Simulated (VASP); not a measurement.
# NaAl8 in VASP: single point with RPBE

Aim: the single point of NaAl8 with RPBE.

Program: VASP 6.6.1. These are calculated values, not measurements. Logs are shortened: lines on timing, memory, paths and dates and some standing lists are left out, and cuts for length are marked.

## (1) The cell of the first run

The cell holds a slab with vacuum, 9 atoms: a = 4.066 Å, b = 4.066 Å, c = 25.099 Å, α = 90.00°, β = 90.00°, γ = 90.00°.

## (2) Single point, RPBE

Contents of INCAR:

```
SYSTEM = NaAl8
  PREC = Accurate
  ENCUT = 400
  EDIFF = 1E-6
  ISMEAR = 0
  SIGMA = 0.1
  LREAL = .FALSE.
  LASPH = .TRUE.
  NELM = 120
  ALGO = Normal
  ISIF = 2
  LWAVE = .FALSE.
  LCHARG = .FALSE.
  LDIPOL = .TRUE.
  IDIPOL = 3
  DIPOL = 0.5 0.5 0.488
  GGA = RP
  NBANDS = 26
  GGA_COMPAT = .FALSE.
  NELMDL = -8
```

Contents of KPOINTS:

```
regular mesh
0
G
  7 7 1
  0 0 0
```

Contents of POSCAR:

```
NaAl8
1.0
    4.0662200382      0.0000000000      0.0000000000
    0.0000000000      4.0662200382      0.0000000000
    0.0000000000      0.0000000000     25.0993300573
Al Na
8 1
Direct
    0.0000000000      0.5000000000      0.3386544574
    0.5000000000      0.0000000000      0.3386544574
    0.5000000000      0.5000000000      0.4196570185
    0.0000000000      0.0000000000      0.4196570185
    0.0010950563      0.5010950563      0.5040221930
    0.4989049437     -0.0010950563      0.5040221930
    0.5034431636      0.4965568364      0.5859144253
   -0.0034431636      0.0034431636      0.5859144253
    0.2500000000      0.7500000000      0.6959912797
```

Potentials or basis: VASP PAW PBE potentials, release 64 (Al, Na_pv).

Started as:

```bash
$ cat potpaw_PBE.64/Al/POTCAR potpaw_PBE.64/Na_pv/POTCAR > POTCAR
$ mpirun -np 1 vasp_std > vasp.out
```

OUTCAR:

```text
SYSTEM = NaAl8
   PREC = Accurate
   ENCUT = 400
   EDIFF = 1E-6
   ISMEAR = 0
   LREAL = .FALSE.
   LASPH = .TRUE.
   NELM = 120
   ISIF = 2
   GGA = RP
   NELMDL = -8

 ion  position               nearest neighbor table
   1  0.000  0.500  0.339-   3 2.88   4 2.88   4 2.88   3 2.88   2 2.88   2 2.88   2 2.88   2 2.88

   2  0.500  0.000  0.339-   3 2.88   4 2.88   3 2.88   4 2.88   1 2.88   1 2.88   1 2.88   1 2.88

   3  0.500  0.500  0.420-   1 2.88   2 2.88   2 2.88   1 2.88   4 2.88   4 2.88   4 2.88   4 2.88
                             6 2.93   5 2.93   6 2.94   5 2.94
   4  0.000  0.000  0.420-   1 2.88   2 2.88   1 2.88   2 2.88   3 2.88   3 2.88   3 2.88   3 2.88
                             6 2.93   5 2.93   6 2.94   5 2.94
   5  0.001  0.501  0.504-   6 2.86   6 2.88   6 2.88   7 2.88   8 2.88   6 2.89   7 2.90   8 2.90
                             3 2.93   4 2.93   4 2.94   3 2.94
   6  0.499  0.999  0.504-   5 2.86   5 2.88   5 2.88   7 2.88   8 2.88   5 2.89   7 2.90   8 2.90
                             4 2.93   3 2.93   4 2.94   3 2.94
   7  0.503  0.497  0.586-   8 2.84   8 2.88   8 2.88   5 2.88   6 2.88   5 2.90   6 2.90   8 2.91

   8  0.997  0.003  0.586-   7 2.84   7 2.88   7 2.88   5 2.88   6 2.88   5 2.90   6 2.90   7 2.91

   9  0.250  0.750  0.696-

  LATTYP: Found a simple tetragonal cell.
 ALAT       =     4.0662200382
 C/A-ratio  =     6.1726443285

  Lattice vectors:

 A1 = (   4.0662200382,   0.0000000000,   0.0000000000)
 A2 = (   0.0000000000,   4.0662200382,   0.0000000000)
 A3 = (   0.0000000000,   0.0000000000,  25.0993300573)

Analysis of symmetry for initial positions (statically):
=====================================================================
 Subroutine PRICEL returns:
 Original cell was already a primitive cell.

 Routine SETGRP: Setting up the symmetry group for a
 simple tetragonal supercell.

 Subroutine GETGRP returns: Found  4 space group operations
 (whereof  2 operations were pure point group operations)
 out of a pool of 16 trial point group operations.

The static configuration has the point symmetry C_1h.
 The point group associated with its full space group is C_2v.

Analysis of symmetry for dynamics (positions and initial velocities):
=====================================================================
 Subroutine PRICEL returns:
 Original cell was already a primitive cell.

 Routine SETGRP: Setting up the symmetry group for a
 simple tetragonal supercell.

 Subroutine GETGRP returns: Found  4 space group operations
 (whereof  2 operations were pure point group operations)
 out of a pool of 16 trial point group operations.

The dynamic configuration has the point symmetry C_1h.
 The point group associated with its full space group is C_2v.

 Subroutine INISYM returns: Found  4 space group operations
 (whereof  2 operations are pure point group operations),
 and found     1 'primitive' translations

----------------------------------------------------------------------------------------

                                     Primitive cell

  volume of cell :     414.9960

  direct lattice vectors                    reciprocal lattice vectors
     4.066220038  0.000000000  0.000000000     0.245928649  0.000000000  0.000000000
     0.000000000  4.066220038  0.000000000     0.000000000  0.245928649  0.000000000
     0.000000000  0.000000000 25.099330057     0.000000000  0.000000000  0.039841701

  length of vectors
     4.066220038  4.066220038 25.099330057     0.245928649  0.245928649  0.039841701

  position of ions in fractional coordinates (direct lattice)
     0.000000000  0.500000000  0.338654457
     0.500000000  0.000000000  0.338654457
     0.500000000  0.500000000  0.419657018
     0.000000000  0.000000000  0.419657018
     0.001095056  0.501095056  0.504022193
     0.498904944  0.998904944  0.504022193
     0.503443164  0.496556836  0.585914425
     0.996556836  0.003443164  0.585914425
     0.250000000  0.750000000  0.695991280

  ion indices of the primitive-cell ions
   primitive index   ion index
                 1           1
                 2           2
                 3           3
                 4           4
                 5           5
                 6           6
                 7           7
                 8           8
                 9           9

----------------------------------------------------------------------------------------

 KPOINTS: regular mesh

Automatic generation of k-mesh.
 Grid dimensions read from file:
 generate k-points for:    7    7    1

 Generating k-lattice:

  Cartesian coordinates                     Fractional coordinates (reciprocal lattice)
     0.035132664  0.000000000  0.000000000     0.142857143  0.000000000  0.000000000
     0.000000000  0.035132664  0.000000000     0.000000000  0.142857143  0.000000000
     0.000000000  0.000000000  0.039841701     0.000000000  0.000000000  1.000000000

  Length of vectors
     0.035132664  0.035132664  0.039841701

  Shift w.r.t. Gamma in fractional coordinates (k-lattice)
     0.000000000  0.000000000  0.000000000

 Subroutine IBZKPT returns following result:
 ===========================================

 Found     16 irreducible k-points:

 Following reciprocal coordinates:
            Coordinates               Weight
  0.000000  0.000000  0.000000      1.000000
  0.142857  0.000000  0.000000      4.000000
  0.285714  0.000000  0.000000      4.000000
  0.428571  0.000000  0.000000      4.000000
  0.142857  0.142857  0.000000      2.000000
 -0.142857  0.142857  0.000000      2.000000
[... 8 lines left out ...]
  0.428571  0.428571  0.000000      2.000000
 -0.428571  0.428571  0.000000      2.000000
   k-points           NKPTS =     16   k-points in BZ     NKDIM =     16   number of bands    NBANDS=     26
   number of dos      NEDOS =    301   number of ions     NIONS =      9
   total plane-waves  NPLWV = 131712
   dimension x,y,z NGX =    28 NGY =   28 NGZ =  168
   dimension x,y,z NGXF=    56 NGYF=   56 NGZF=  336
   ions per type =               8   1
   NGX,Y,Z   is equivalent  to a cutoff of  11.45, 11.45, 11.13 a.u.
   NGXF,Y,Z  is equivalent  to a cutoff of  22.90, 22.90, 22.26 a.u.
 SYSTEM =  NaAl8
   PREC   = accura    normal or accurate (medium, high low for compatibility)
   ISTART =      0    job   : 0-new  1-cont  2-samecut
   ICHARG =      2    charge: 1-file 2-atom 10-const
   ISPIN  =      1    spin polarized calculation?
   LNONCOLLINEAR =      F non collinear calculations
   LSORBIT =      F    spin-orbit coupling
   LASPH  =      T    aspherical Exc in radial PAW
   ENCUT  =  400.0 eV  29.40 Ry    5.42 a.u.   6.63  6.63 40.93*2*pi/ulx,y,z
   NELM   =    120;   NELMIN=  2; NELMDL= -8     # of ELM steps
   EDIFF  = 0.1E-05   stopping-criterion for ELM
   LREAL  =      F    real-space projection
   EDIFFG = 0.1E-04   stopping-criterion for IOM
   NSW    =      0    number of steps for IOM
   IBRION =     -1    ionic relax: 0-MD 1-quasi-New 2-CG
   NFREE  =      0    steps in history (QN), initial steepest desc. (CG)
   ISIF   =      2    stress and relaxation
   ISYM   =      2    0-nonsym 1-usesym 2-fastsym
   POTIM  = 0.5000    time-step for ionic-motion
   TEBEG  =    0.0;   TEEND  =   0.0 temperature during run
   PSTRESS=    0.0 pullay stress
   NELECT =      31.0000    total number of electrons
   NUPDOWN=      -1.0000    fix difference up-down
   EMIN   =  10.00;   EMAX   =-10.00  energy-range for DOS
   EFERMI =   0.00;   METHOD = LEGACY
   ISMEAR =     0;   SIGMA  =   0.10  broadening in eV -4-tet -1-fermi 0-gaus
   EFERMI_NEDOS =   21; number of points for ismear=-14 and -15
   IALGO  =     38    algorithm
   IMIX   =      4    mixing-type and parameters
     AMIX     =   0.40;   BMIX     =  1.00
     AMIX_MAG =   1.60;   BMIX_MAG =  1.00
  volume/ion in A,a.u.               =      46.11       311.17
  Fermi-wavevector in a.u.,A,eV,Ry     =   0.689468  1.302906  6.467748  0.475366
  Thomas-Fermi vector in A             =   1.770561
   LORBIT       =      0    0 simple, 1 ext, 2 COOP (PROOUT), +10 PAW based schemes
   GGA     = RP    functional components
   LHFCALC =     F    Hartree Fock is set to
   AEXX    =    0.0000 exact exchange contribution
   IVDW    =     0    specifies the selected vdW correction
   LEPSILON=     F    determine dielectric tensor
   LRPA    =     F    only Hartree local field effects (RPA)
 non-spin polarized calculation
 Gauss-broadening in eV      SIGMA  =   0.10
  energy-cutoff  :      400.00
  volume of cell :      415.00
 maximum number of plane-waves:      7577
   NGX = 13   NGY = 13   NGZ = 81

 dipolmoment           0.000000      0.000000      0.160217 electrons x Angstroem

 number of electron      30.9999979 magnetization

 dipolmoment           0.000000      0.000000     -0.140199 electrons x Angstroem

 Free energy of the ion-electron system (eV)
  ---------------------------------------------------
  ext. energy  EPLUGINS =         0.00000000
  ---------------------------------------------------
  free energy    TOTEN  =       -27.56645990 eV

  energy without entropy =      -27.55013127  energy(sigma->0) =      -27.55829559

 E-fermi :   0.5733     XC(G=0):  -4.7400

 val. band max:        0.4876355358   @ k =  -0.1429   0.4286   0.0000
 cond. band min:       0.6113243127   @ k =   0.2857   0.0000   0.0000
 fundamental gap:      0.1236887769
 Fermi energy:         0.5732695775

 k-point     1 :       0.0000    0.0000    0.0000
  band No.  band energies     occupation
      1     -24.6995      2.00000
      2     -24.6979      2.00000
      3     -24.6947      2.00000
      4      -9.8657      2.00000
      5      -8.6241      2.00000
      6      -6.5189      2.00000
[... 18 lines left out ...]
     25       3.8192      0.00000
     26       3.8893      0.00000

 k-point     2 :       0.1429    0.0000    0.0000
  band No.  band energies     occupation
      1     -24.7003      2.00000
      2     -24.6982      2.00000
      3     -24.6945      2.00000
      4      -9.6834      2.00000
      5      -8.4433      2.00000
      6      -6.3398      2.00000
[... 18 lines left out ...]
     25       4.0467      0.00000
     26       4.0750      0.00000

 k-point     3 :       0.2857    0.0000    0.0000
  band No.  band energies     occupation
      1     -24.7030      2.00000
      2     -24.6982      2.00000
      3     -24.6943      2.00000
      4      -9.1381      2.00000
      5      -7.9020      2.00000
      6      -5.8040      2.00000
[... 18 lines left out ...]
     25       4.0025      0.00000
     26       4.3383      0.00000

 k-point     4 :       0.4286    0.0000    0.0000
  band No.  band energies     occupation
      1     -24.7052      2.00000
      2     -24.6981      2.00000
      3     -24.6940      2.00000
      4      -8.2337      2.00000
      5      -7.0055      2.00000
      6      -6.9762      2.00000
[... 18 lines left out ...]
     25       3.5664      0.00000
     26       4.0391      0.00000
[... 264 lines left out ...]
      1     -24.7050      2.00000
      2     -24.7020      2.00000
      3     -24.6936      2.00000
      4      -7.5142      2.00000
      5      -6.2918      2.00000
      6      -6.2631      2.00000
[... 18 lines left out ...]
     25       4.0197      0.00000
     26       5.2577      0.00000

 k-point    15 :       0.4286    0.4286    0.0000
  band No.  band energies     occupation
      1     -24.7053      2.00000
      2     -24.7038      2.00000
      3     -24.6934      2.00000
      4      -6.6200      2.00000
      5      -5.4071      2.00000
      6      -5.3784      2.00000
[... 18 lines left out ...]
     25       4.2651      0.00000
     26       4.5443      0.00000

 k-point    16 :      -0.4286    0.4286    0.0000
  band No.  band energies     occupation
      1     -24.7053      2.00000
      2     -24.7038      2.00000
      3     -24.6934      2.00000
      4      -6.6199      2.00000
      5      -5.4067      2.00000
      6      -5.3798      2.00000
[... 18 lines left out ...]
     25       4.1975      0.00000
     26       4.5843      0.00000

------------------------ aborting loop because EDIFF is reached ----------------------------------------

 vacuum level on the upper side and lower side of the slab       (xc-potential included)        -1.028         0.557

  FORCE on cell =-STRESS in cart. coord.  units (eV):
  Direction    XX          YY          ZZ          XY          YZ          ZX
  --------------------------------------------------------------------------------------
  -------------------------------------------------------------------------------------
  Total       -3.7602457     -3.7602457      0.3762213     -0.2113807     -0.0000000      0.0000000
  in kB      -14.5172022    -14.5172022      1.4524796     -0.8160786     -0.0000000      0.0000000
  external PRESSURE =      -9.1939749 kB  Pullay stress =       0.0000000 kB

 VOLUME and BASIS-vectors are now :
 -----------------------------------------------------------------------------
  energy-cutoff  :      400.00
  volume of cell :      415.00
      direct lattice vectors                 reciprocal lattice vectors
     4.066220038  0.000000000  0.000000000     0.245928649  0.000000000  0.000000000
     0.000000000  4.066220038  0.000000000     0.000000000  0.245928649  0.000000000
     0.000000000  0.000000000 25.099330057     0.000000000  0.000000000  0.039841701

 POSITION                                       TOTAL-FORCE (eV/Angst)
 -----------------------------------------------------------------------------------
      0.00000      2.03311      8.50000         0.000830      0.000830     -0.128906
      2.03311      0.00000      8.50000        -0.000830     -0.000830     -0.128906
      2.03311      2.03311     10.53311        -0.004011      0.004011      0.136128
      0.00000      0.00000     10.53311         0.004011     -0.004011      0.136128
      0.00445      2.03756     12.65062         0.000345      0.000345     -0.000777
      2.02866      4.06177     12.65062        -0.000345     -0.000345     -0.000777
      2.04711      2.01911     14.70606        -0.003413      0.003413     -0.001570
      4.05222      0.01400     14.70606         0.003413     -0.003413     -0.001570
      1.01656      3.04967     17.46891         0.000000      0.000000     -0.009748
 -----------------------------------------------------------------------------------
    total drift:                                0.000000      0.000000     -0.000198

  FREE ENERGIE OF THE ION-ELECTRON SYSTEM (eV)
  ---------------------------------------------------
  free  energy   TOTEN  =       -27.5664599024 eV

  energy  without entropy=      -27.5501312719  energy(sigma->0) =      -27.55829559

 vacuum level on the upper side and lower side of the slab         3.024         4.660
```

It took 84 s on 1 thread of Intel Xeon 8481C, shared host; peak memory 0.4 GiB.

Results:

```yaml
Free_energy: -27.5665 eV
Largest_force: 0.136 eV/Å
Band_gap_on_the_k_mesh: zero (an odd number of electrons rules out a gap without spin polarisation)
```

Forces on the atoms (eV/Å):
```
Al   0.001  0.001 -0.129
Al  -0.001 -0.001 -0.129
Al  -0.004  0.004  0.136
Al   0.004 -0.004  0.136
Al   0.000  0.000 -0.001
Al   0.000  0.000 -0.001
Al  -0.003  0.003 -0.002
Al   0.003 -0.003 -0.002
Na   0.000  0.000 -0.010
```

Levels at points of the mesh, in eV from the Fermi level:
```
           k point  band 12  band 13  band 14  band 15  band 16  band 17  band 18  band 19
(0.00, 0.00, 0.00)    -1.21    -1.03    -1.02    -0.69     0.25     0.27     0.78     0.80
```

Caveat: the PAW data sets were made with another functional, which shifts forces and pressure a little.

The gap in the log of VASP goes by the Fermi energy; the results here count the filled bands.